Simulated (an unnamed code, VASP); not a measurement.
# One calculation of GaP, two programs

File INCAR:

```
  ALGO = Normal
  DIPOL = 0.5 0.5 0.374
  EDIFF = 1E-6
  ENCUT = 400
  GGA = PE
  GGA_COMPAT = False
  IDIPOL = 3
  ISIF = 2
  ISMEAR = 0
  IVDW = 12
  LASPH = True
  LCHARG = False
  LDIPOL = True
  LREAL = False
  LWAVE = False
  NBANDS = 26
  NELM = 120
  NELMDL = -8
  PREC = Accurate
  SIGMA = 0.05
```

Contents of KPOINTS:

```
k-points
0
Gamma
  9 9 1
```

The input POSCAR:

```
GaP
1.0
    3.8812078748      0.0000000000      0.0000000000
   -1.9406039374      3.3612246170      0.0000000000
    0.0000000000      0.0000000000     18.2936109799
Ga P
2 2
Direct
    0.3333333333      0.6666666667      0.2676784532
    0.6666666667      0.3333333333      0.5014652924
    0.6666666667      0.3333333333      0.2459875202
    0.3333333333      0.6666666667      0.4797743595
```

Input for the unnamed code:

```yaml
crystal:
  lattice:
    - [3.8812078748, 0.0, 0.0]
    - [-1.9406039374, 3.361224617, 0.0]
    - [0.0, 0.0, 18.2936109799]
  atoms:
    - { symbol: Ga, position: [0.3333333333, 0.6666666667, 0.2676784532] }
    - { symbol: P, position: [0.6666666667, 0.3333333333, 0.2459875202] }
    - { symbol: Ga, position: [0.6666666667, 0.3333333333, 0.5014652924] }
    - { symbol: P, position: [0.3333333333, 0.6666666667, 0.4797743595] }
basis:
  ecutwfc: 420
kpoints:
  mp_grid: { grid: [9, 9, 1] }
hamiltonian:
  xc: pbe
  pseudopotentials: { kind: paw, paw: { folder: soft_1 } }
  dispersion: d3bj
scf:
  occupations: { method: gaussian, width: 0.05 }
output:
  forces: true
  eigenvalues: true
efield:
  axis: 3
  dipole_correction: true
  ramp_width: 0.04
```

Alike in both runs: task single point; functional PBE; dispersion D3(BJ); k mesh 9 × 9 × 1; occupations gaussian, width 0.05 eV; no spin polarisation.

|  | VASP | unnamed code |
| --- | --- | --- |
| version | VASP 6.6.1 | unnamed code |
| potentials or method | VASP PAW PBE potentials, release 64 (Ga_d, P), cutoff 400 eV | scalar-relativistic, plane waves, PAW |
| valence electrons in the cell | 36 | 36 |

The unnamed code gave:

- gap on the k mesh at the Fermi level (eV): 0.84
- least direct gap on the mesh (eV): 1.21
- rms of the force components (eV/Å): 0.049

Estimate VASP's values.

gap on the k mesh at the Fermi level (eV): 0.85; least direct gap on the mesh (eV): 1.21; rms of the force components (eV/Å): 0.050.

Cost of the runs:

|  | unnamed code | VASP |
| --- | --- | --- |
| wall time | 7 s | not given |
| run on | 1 thread | 1 core |
| processor | AMD EPYC 7R43 (Zen 3) | Intel Xeon 8259CL |
| launch command | `dft run input.yaml --threads 1 --pin off --max-ram 3072MiB --backend cpu --events-out ev --progress --plain --runs-dir out` | `mpirun -np 1 vasp_std > vasp.out` |

Each run was timed once on a host shared with other jobs, which can slow it. A run may also have computed things that aren't shown. The unnamed code was a development build. These times show the scale of the cost.
